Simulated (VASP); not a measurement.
# Tl (Im-3m) in VASP: elastic constants with PBE+D4

Aim: the elastic constants of Tl with PBE+D4.

All numbers are computed with VASP 6.6.1; they aren't measurements. Logs are shortened: lines on timing, memory, paths and dates and some standing lists are left out, and cuts for length are marked.

### 1 The cell of the first run

It takes space group Im-3m (No. 229, cubic). Conventional cell: a = 3.912 Å, b = 3.912 Å, c = 3.912 Å, α = 90.00°, β = 90.00°, γ = 90.00°. Tl (site symmetry m-3m) has 14 Tl at 3.39 to 3.91 Å within 4.5 Å.

### 2 Elastic constants, PBE+D4

INCAR

```
SYSTEM = Tl
PREC     = Accurate       ! precision mode
ENCUT    = 600            ! plane-wave cutoff, eV
EDIFF    = 1E-8           ! SCF threshold, eV
ISMEAR   = 1              ! smearing method
SIGMA    = 0.01           ! smearing width, eV
LREAL    = .FALSE.        ! projectors in reciprocal space
LASPH    = .TRUE.         ! aspherical terms in the spheres
NELM     = 100            ! most SCF steps
ALGO     = Normal         ! electronic algorithm
ISIF     = 3              ! what is computed and relaxed
LWAVE    = .FALSE.        ! write WAVECAR
LCHARG   = .TRUE.         ! write CHGCAR
GGA      = PE             ! functional
IVDW     = 13             ! dispersion correction
IBRION   = 6              ! ionic algorithm
NFREE    = 2            
POTIM    = 0.015          ! step
NSW      = 1              ! ionic steps
```

KPOINTS

```
Automatic mesh
0
G
  8 8 8
  0 0 0
```

POSCAR

```
Tl
1.0
   -1.9559951735      1.9559951735      1.9559951735
    1.9559951735     -1.9559951735      1.9559951735
    1.9559951735      1.9559951735     -1.9559951735
Tl
1
Direct
    0.0000000000      0.0000000000      0.0000000000
```

Potentials or basis: VASP PAW PBE potentials, release 64 (Tl_d).

On the command line:

```sh
> cat potpaw_PBE.64/Tl_d/POTCAR > POTCAR
> mpirun -np 1 vasp_std > vasp.out
```

OUTCAR:

```text
SYSTEM = Tl
   PREC = Accurate
   ENCUT = 600
   EDIFF = 1E-8
   ISMEAR = 1
   LREAL = .FALSE.
   LASPH = .TRUE.
   NELM = 100
   ISIF = 3
   GGA = PE
   IVDW = 13
   IBRION = 6
   NFREE = 2
   POTIM = 0.015
   NSW = 1

 ion  position               nearest neighbor table
   1  0.000  0.000  0.000-

  LATTYP: Found a body centered cubic cell.
 ALAT       =     3.9119903470

  Lattice vectors:

 A1 = (  -1.9559951735,   1.9559951735,   1.9559951735)
 A2 = (   1.9559951735,  -1.9559951735,   1.9559951735)
 A3 = (   1.9559951735,   1.9559951735,  -1.9559951735)

Analysis of symmetry for initial positions (statically):
=====================================================================
 Subroutine PRICEL returns:
 Original cell was already a primitive cell.

 Routine SETGRP: Setting up the symmetry group for a
 body centered cubic supercell.

 Subroutine GETGRP returns: Found 48 space group operations
 (whereof 48 operations were pure point group operations)
 out of a pool of 48 trial point group operations.

The static configuration has the point symmetry O_h .

Analysis of symmetry for dynamics (positions and initial velocities):
=====================================================================
 Subroutine PRICEL returns:
 Original cell was already a primitive cell.

 Routine SETGRP: Setting up the symmetry group for a
 body centered cubic supercell.

 Subroutine GETGRP returns: Found 48 space group operations
 (whereof 48 operations were pure point group operations)
 out of a pool of 48 trial point group operations.

The dynamic configuration has the point symmetry O_h .

 Subroutine INISYM returns: Found 48 space group operations
 (whereof 48 operations are pure point group operations),
 and found     1 'primitive' translations

----------------------------------------------------------------------------------------

                                     Primitive cell

  volume of cell :      29.9339

  direct lattice vectors                    reciprocal lattice vectors
    -1.955995174  1.955995174  1.955995174     0.000000000  0.255624353  0.255624353
     1.955995174 -1.955995174  1.955995174     0.255624353  0.000000000  0.255624353
     1.955995174  1.955995174 -1.955995174     0.255624353  0.255624353  0.000000000

  length of vectors
     3.387883020  3.387883020  3.387883020     0.361507426  0.361507426  0.361507426

  position of ions in fractional coordinates (direct lattice)
     0.000000000  0.000000000  0.000000000

  ion indices of the primitive-cell ions
   primitive index   ion index
                 1           1

----------------------------------------------------------------------------------------

 KPOINTS: Automatic mesh

Automatic generation of k-mesh.
 Grid dimensions read from file:
 generate k-points for:    8    8    8

 Generating k-lattice:

  Cartesian coordinates                     Fractional coordinates (reciprocal lattice)
     0.000000000  0.031953044  0.031953044     0.125000000  0.000000000  0.000000000
     0.031953044  0.000000000  0.031953044     0.000000000  0.125000000  0.000000000
     0.031953044  0.031953044  0.000000000     0.000000000  0.000000000  0.125000000

  Length of vectors
     0.045188428  0.045188428  0.045188428

  Shift w.r.t. Gamma in fractional coordinates (k-lattice)
     0.000000000  0.000000000  0.000000000

 Subroutine IBZKPT returns following result:
 ===========================================

 Found     29 irreducible k-points:

 Following reciprocal coordinates:
            Coordinates               Weight
  0.000000  0.000000  0.000000      1.000000
  0.125000  0.000000  0.000000     12.000000
  0.250000  0.000000  0.000000     12.000000
  0.375000  0.000000  0.000000     12.000000
  0.500000  0.000000  0.000000      6.000000
  0.125000  0.125000  0.000000     24.000000
[... 16 lines left out ...]
 -0.250000  0.250000  0.250000      6.000000
 -0.375000  0.375000  0.250000     24.000000
 [... further k-points ...]
   k-points           NKPTS =     29   k-points in BZ     NKDIM =     29   number of bands    NBANDS=     10
   number of dos      NEDOS =    301   number of ions     NIONS =      1
   total plane-waves  NPLWV =  21952
   dimension x,y,z NGX =    28 NGY =   28 NGZ =   28
   dimension x,y,z NGXF=    56 NGYF=   56 NGZF=   56
[... 18 lines left out ...]
   NFREE  =      2    steps in history (QN), initial steepest desc. (CG)
   ISIF   =      3    stress and relaxation
   ISYM   =      2    0-nonsym 1-usesym 2-fastsym
   POTIM  = 0.0150    time-step for ionic-motion
   TEBEG  =    0.0;   TEEND  =   0.0 temperature during run
   PSTRESS=    0.0 pullay stress
   NELECT =      13.0000    total number of electrons
   NUPDOWN=      -1.0000    fix difference up-down
   EMIN   =  10.00;   EMAX   =-10.00  energy-range for DOS
   EFERMI =   0.00;   METHOD = LEGACY
   ISMEAR =     1;   SIGMA  =   0.01  broadening in eV -4-tet -1-fermi 0-gaus
   EFERMI_NEDOS =   21; number of points for ismear=-14 and -15
   IALGO  =     38    algorithm
   IMIX   =      4    mixing-type and parameters
     AMIX     =   0.40;   BMIX     =  1.00
     AMIX_MAG =   1.60;   BMIX_MAG =  1.00
  volume/ion in A,a.u.               =      29.93       202.00
  Fermi-wavevector in a.u.,A,eV,Ry     =   1.239752  2.342792 20.911953  1.536985
  Thomas-Fermi vector in A             =   2.374222
   LORBIT       =      0    0 simple, 1 ext, 2 COOP (PROOUT), +10 PAW based schemes
   GGA     = PE    functional components
   LHFCALC =     F    Hartree Fock is set to
   AEXX    =    0.0000 exact exchange contribution
   IVDW    =    13    specifies the selected vdW correction
   LEPSILON=     F    determine dielectric tensor
   LRPA    =     F    only Hartree local field effects (RPA)
 finite differences with symmetry
 non-spin polarized calculation
 Methfessel and Paxton  Order N= 1 SIGMA  =   0.01
  energy-cutoff  :      600.00
  volume of cell :       29.93
 maximum number of plane-waves:      1048
   NGX = 13   NGY = 13   NGZ = 13

--------------------------------------- Ionic step        1  -------------------------------------------

 number of electron      13.0000004 magnetization

 Free energy of the ion-electron system (eV)
  ---------------------------------------------------
  ext. energy  EPLUGINS =         0.00000000
  ---------------------------------------------------
  free energy    TOTEN  =        -2.19314175 eV

  energy without entropy =       -2.19302240  energy(sigma->0) =       -2.19310197

------------------------ aborting loop because EDIFF is reached ----------------------------------------

  DFT-D4 for vdW energy calculation

  Edisp (eV):   -0.35438
[... 102 lines left out ...]
  FREE ENERGIE OF THE ION-ELECTRON SYSTEM (eV)
  ---------------------------------------------------
  free  energy   TOTEN  =        -2.5492572944 eV

  energy  without entropy=       -2.5492196391  energy(sigma->0) =       -2.54924474

 E-fermi :   6.2541     XC(G=0): -10.0393

 val. band max:        6.2472390389   @ k =  -0.1250  -0.3750   0.1250
 cond. band min:       6.2566272383   @ k =  -0.5000   0.2500   0.1250
 fundamental gap:      0.0093881994
 Fermi energy:         6.2541139245

 k-point     1 :       0.0000    0.0000    0.0000
  band No.  band energies     occupation
      1      -5.3834      2.00000
      2      -5.3664      2.00000
      3      -5.3664      2.00000
      4      -4.9824      2.00000
      5      -4.9616      2.00000
      6      -3.5771      2.00000
      7      16.7264      0.00000
      8      16.7264      0.00000
      9      16.8625      0.00000
     10      18.4839      0.00000
[... 287 lines left out ...]
 k-point    24 :      -0.3750    0.3750    0.2500
  band No.  band energies     occupation
      1      -5.3729      2.00000
      2      -5.2409      2.00000
      3      -5.1578      2.00000
      4      -5.0404      2.00000
      5      -4.8522      2.00000
      6       0.8015      2.00000
      7       7.1279      0.00000
      8      10.0062      0.00000
      9      10.8630      0.00000
     10      14.4266      0.00000

 [... further k-points ...]

[... ionic steps 4 to 12 ...]

--------------------------------------- Ionic step       13  -------------------------------------------

 number of electron      13.0000003 magnetization

------------------------ aborting loop because EDIFF is reached ----------------------------------------
[... 73 lines left out ...]
--------------------------------------- Ionic step       15  -------------------------------------------

 number of electron      13.0000002 magnetization

 Free energy of the ion-electron system (eV)
  ---------------------------------------------------
  ext. energy  EPLUGINS =         0.00000000
  ---------------------------------------------------
  free energy    TOTEN  =        -2.19313947 eV

  energy without entropy =       -2.19302015  energy(sigma->0) =       -2.19309970

 E-fermi :   6.1129     XC(G=0):  -9.9648

 val. band max:        6.1105204198   @ k =  -0.3750   0.3750   0.1250
 cond. band min:       6.1196147000   @ k =   0.2500   0.1250   0.1250
 fundamental gap:      0.0090942802
 Fermi energy:         6.1129376765

 k-point     1 :       0.0000    0.0000    0.0000
  band No.  band energies     occupation
      1      -5.5053      2.00000
      2      -5.5053      2.00000
      3      -5.5053      2.00000
      4      -5.1189      2.00000
      5      -5.1189      2.00000
      6      -3.6312      2.00000
      7      16.4665      0.00000
      8      16.4665      0.00000
      9      16.4665      0.00000
     10      18.3416      0.00000
[... 331 lines left out ...]
  FREE ENERGIE OF THE ION-ELECTRON SYSTEM (eV)
  ---------------------------------------------------
  free  energy   TOTEN  =        -2.5475198786 eV

  energy  without entropy=       -2.5474005542  energy(sigma->0) =       -2.54748010

 INTERNAL STRAIN TENSORS FROM STRAINED CELLS
 ============================================

 INTERNAL STRAIN TENSOR FOR ION    1 for displacements in x,y,z  (eV/Angst):
          X           Y           Z          XY          YZ          ZX
  --------------------------------------------------------------------------------
  x    -0.00000     0.00000    -0.00000    -0.00000    -0.00000     0.00000
  y    -0.00000     0.00000     0.00000    -0.00000    -0.00000    -0.00000
  z     0.00000     0.00000     0.00000     0.00000     0.00000     0.00000

 INTERNAL STRAIN TENSORS FROM DISPLACED ATOMS
 ============================================

 INTERNAL STRAIN TENSOR FOR ION    1 for displacements in x,y,z  (eV/Angst):
          X           Y           Z          XY          YZ          ZX
  --------------------------------------------------------------------------------
  x     0.00000     0.00000     0.00000     0.00000     0.00000     0.00000
  y     0.00000     0.00000     0.00000     0.00000     0.00000     0.00000
  z     0.00000     0.00000     0.00000     0.00000     0.00000     0.00000

 Eigenvectors and eigenvalues of the dynamical matrix
 ----------------------------------------------------

   1 f  =    0.000000 THz     0.000000 2PiTHz    0.000000 cm-1     0.000000 meV
             X         Y         Z           dx          dy          dz
      0.000000  0.000000  0.000000     0.707107   -0.707107    0.000000

   2 f  =    0.000000 THz     0.000000 2PiTHz    0.000000 cm-1     0.000000 meV
             X         Y         Z           dx          dy          dz
      0.000000  0.000000  0.000000    -0.707107   -0.707107    0.000000

   3 f  =    0.000000 THz     0.000000 2PiTHz    0.000000 cm-1     0.000000 meV
             X         Y         Z           dx          dy          dz
      0.000000  0.000000  0.000000     0.000000    0.000000    1.000000

--------------------------------------------------------------------------------------------------------

 ELASTIC MODULI CONTR FROM IONIC RELAXATION (kBar)
 Direction    XX          YY          ZZ          XY          YZ          ZX
 --------------------------------------------------------------------------------
 XX           0.0000      0.0000      0.0000      0.0000      0.0000      0.0000
 YY           0.0000      0.0000      0.0000      0.0000      0.0000      0.0000
 ZZ           0.0000      0.0000      0.0000      0.0000      0.0000      0.0000
 XY           0.0000      0.0000      0.0000      0.0000      0.0000      0.0000
 YZ           0.0000      0.0000      0.0000      0.0000      0.0000      0.0000
 ZX           0.0000      0.0000      0.0000      0.0000      0.0000      0.0000
 --------------------------------------------------------------------------------

 TOTAL ELASTIC MODULI (kBar)
 Direction    XX          YY          ZZ          XY          YZ          ZX
 --------------------------------------------------------------------------------
 XX         -56.3056    507.9428    507.9428      0.0000     -0.0000      0.0000
 YY         507.9428    -56.3056    507.9428      0.0000     -0.0000      0.0000
 ZZ         507.9428    507.9428    -56.3056      0.0000     -0.0000     -0.0000
 XY           0.0000      0.0000      0.0000   -647.2258     -0.0000      0.0000
 YZ          -0.0000     -0.0000     -0.0000     -0.0000   -647.2258      0.0000
 ZX           0.0000      0.0000     -0.0000      0.0000      0.0000   -647.2258
 --------------------------------------------------------------------------------
```

Run time: 2.8 min. Hardware: 1 thread of Intel Xeon Platinum 8488C (Sapphire Rapids), shared host; peak memory 0.24 GiB.

What came out:

- Elastic constants C11, C12, C44: -6, 51, -65 GPa
- Voigt bulk modulus: 32 GPa
- Dispersion energy per atom: -0.354 eV

Elastic tensor in Voigt notation (GPa, in the Cartesian axes of the cell as first typed):
```
 -6  51  51   0   0   0
 51  -6  51   0   0   0
 51  51  -6   0   0   0
  0   0   0 -65   0   0
  0   0   0   0 -65   0
  0   0   0   0   0 -65
```

Clamped-ion elastic tensor (GPa):
```
 -6  51  51   0   0   0
 51  -6  51   0   0   0
 51  51  -6   0   0   0
  0   0   0 -65   0   0
  0   0   0   0 -65   0
  0   0   0   0   0 -65
```

Note on the elastic constants: the cell is under a tension of 0.16 GPa (a pressure of −0.16 GPa), the mean of the first three numbers on OUTCAR's first "in kB" line. By the convention of its IBRION = 6 tables, VASP leaves the pressure out of the nine constants of the upper-left block (C11, C12, …, C33). The slopes of stress against strain, which give the moduli and decide stability, include it. So 0.16 GPa was taken from those nine, and the others, such as C44, are unchanged. The table in the OUTCAR excerpt is as VASP printed it.

Caveat: the elastic tensor has a negative eigenvalue, so either the cell is unstable as it stands or the mesh is too thin; spin-orbit coupling is left out, which moves the levels of the heavy elements.
